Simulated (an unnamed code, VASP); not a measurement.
**ZnS in VASP and in the unnamed code**

File INCAR:

```
SYSTEM = ZnS
ALGO = Normal
EDIFF = 1E-6
ENCUT = 520
GGA = CA
ISIF = 2
ISMEAR = 0
LASPH = .TRUE.
LCHARG = .TRUE.
LELF = .TRUE.
LREAL = .FALSE.
LVHAR = .TRUE.
LWAVE = .FALSE.
NBANDS = 16
NELM = 80
PREC = Accurate
SIGMA = 0.05
```

Contents of KPOINTS:

```
k-points
0
G
  10 10 10
  0 0 0
```

File POSCAR:

```
ZnS
1.0
    0.0000000000      2.7046500000      2.7046500000
    2.7046500000      0.0000000000      2.7046500000
    2.7046500000      2.7046500000      0.0000000000
Zn S
1 1
Direct
    0.0000000000      0.0000000000      0.0000000000
    0.7336599287      0.7500000000      0.7500000000
```

Input for the unnamed code:

```yaml
crystal:
  lattice:
    - [0.0, 2.70465, 2.70465]
    - [2.70465, 0.0, 2.70465]
    - [2.70465, 2.70465, 0.0]
  atoms:
    - { symbol: Zn, position: [0.0, 0.0, 0.0] }
    - { symbol: S, position: [0.7336599287, 0.75, 0.75] }
basis:
  ecutwfc: 420
kpoints:
  mp_grid: { grid: [10, 10, 10] }
hamiltonian:
  xc: lda
scf:
  occupations: { method: gaussian, width: 0.05 }
output:
  forces: true
  stress: true
  eigenvalues: true
```

Change from the starting cell: all S atoms moved +0.062 Å, as atom 2 towards its neighbour atom 2 (S) at 3.825 Å.

Alike in both runs: task single point; functional LDA; k mesh 10 × 10 × 10; occupations gaussian, width 0.05 eV; no spin polarisation.

|  | VASP | unnamed code |
| --- | --- | --- |
| version | VASP 6.6.1 | unnamed code |
| potentials or method | VASP PAW LDA potentials, release 64 (Zn, S) | scalar-relativistic, plane waves, PAW |
| plane-wave cutoff (eV) | 520 | 420 |
| valence electrons in the cell | 18 | 18 |

VASP gave:

- gap on the k mesh at the Fermi level (eV): 1.83
- least direct gap on the mesh (eV): 1.83
- pressure (GPa): -4.4
- traceless stress, the component that is largest in VASP (GPa): -0.81
- rms of the force components (eV/Å): 0.198

Problem. Which values does the unnamed code return?

Solution. gap on the k mesh at the Fermi level (eV): 1.79; least direct gap on the mesh (eV): 1.79; pressure (GPa): -4.6; traceless stress, the component that is largest in VASP (GPa): -0.79; rms of the force components (eV/Å): 0.196.

LDA's correlation is that of Perdew and Zunger in VASP and of Perdew and Wang (1992) in the unnamed code. Atom by atom the forces differ by 0.002 eV/Å (rms over components).
